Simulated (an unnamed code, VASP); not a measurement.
Two plane-wave programs on SnO2

File INCAR:

```
PREC     = Accurate       # precision mode
ENCUT    = 520            # plane-wave cutoff, eV
EDIFF    = 1E-7           # SCF threshold, eV
ISMEAR   = 0              # smearing method
SIGMA    = 0.05           # smearing width, eV
LREAL    = False          # projectors in reciprocal space
LASPH    = True           # aspherical terms in the spheres
NELM     = 100            # most SCF steps
ALGO     = Normal         # electronic algorithm
ISIF     = 2              # what is computed and relaxed
LWAVE    = False          # write WAVECAR
LCHARG   = True           # write CHGCAR
GGA      = PE             # functional
LELF     = True           # ELF
LVHAR    = True         
NBANDS   = 35             # bands
```

The input KPOINTS:

```
regular mesh
0
Gamma
  6 6 8
```

Contents of POSCAR:

```
SnO2
1.0
    4.7055908175      0.0000000000      0.0000000000
    0.0000000000      4.7056041355      0.0000000000
    0.0000000000      0.0000000000      3.4082594291
Sn O
2 4
Direct
    0.5000000000      0.5000000000      0.5000000000
    0.0000000000      0.0000000000      0.0000000000
    0.2919258790      0.2919837714      0.0000000000
    0.7919258790      0.2080162286      0.5000000000
    0.2080741210      0.7919837714      0.5000000000
    0.7080741210      0.7080162286      0.0000000000
```

Input for the unnamed code:

```yaml
crystal:
  lattice:
    - [4.7055908175, 0.0, 0.0]
    - [0.0, 4.7056041355, 0.0]
    - [0.0, 0.0, 3.4082594291]
  atoms:
    - { symbol: Sn, position: [0.5, 0.5, 0.5] }
    - { symbol: Sn, position: [0.0, 0.0, 0.0] }
    - { symbol: O, position: [0.291925879, 0.2919837714, 0.0] }
    - { symbol: O, position: [0.791925879, 0.2080162286, 0.5] }
    - { symbol: O, position: [0.208074121, 0.7919837714, 0.5] }
    - { symbol: O, position: [0.708074121, 0.7080162286, 0.0] }
basis:
  ecutwfc: 520.0
kpoints:
  mp_grid: { grid: [6, 6, 8] }
hamiltonian:
  xc: pbe
  pseudopotentials: { kind: paw, paw: { folder: soft_1 } }
scf:
  occupations: { method: gaussian, width: 0.05 }
output:
  forces: true
  stress: true
  eigenvalues: true
  write_density: true
  write_potential: true
  elf: true
  volumetric_format: npy
```

Alike in both runs: task single point; functional PBE; k mesh 6 × 6 × 8; occupations gaussian, width 0.05 eV; no spin polarisation.

```csv
,VASP,unnamed code
version,VASP 6.6.1,unnamed code
potentials or method,"VASP PAW PBE potentials, release 64 (Sn_d, O)","scalar-relativistic, plane waves, PAW"
plane-wave cutoff (eV),520,520
valence electrons in the cell,52,52
```

```csv
,VASP,unnamed code,unnamed code less VASP
gap on the k mesh at the Fermi level (eV),0.44,0.45,+0.013
least direct gap on the mesh (eV),0.44,0.45,+0.013
pressure (GPa),1.4,0.8,-0.54
"traceless stress, the component that is largest in VASP (GPa)",-11.74,-11.61,+0.136
rms of the force components (eV/Å),1.041,1.024,-0.0168
```

Atom by atom the forces differ by 0.017 eV/Å (rms over components).

Run times:

|  | unnamed code | VASP |
| --- | --- | --- |
| wall time | 3.2 s | not given |
| run on | 2 threads | 1 core |
| processor | AMD EPYC 9R45 (Zen 5) | Intel Xeon Platinum 8559C (Emerald Rapids) |
| launch command | `dft run input.yaml --threads 2 --pin off --max-ram 4096MiB --backend cpu --events-out ev --progress --plain --runs-dir out` | `mpirun -np 1 vasp_std > vasp.out` |

Each run was timed once on a shared host, so it is rough. A run may also have computed things that aren't shown. The unnamed code was a development build.
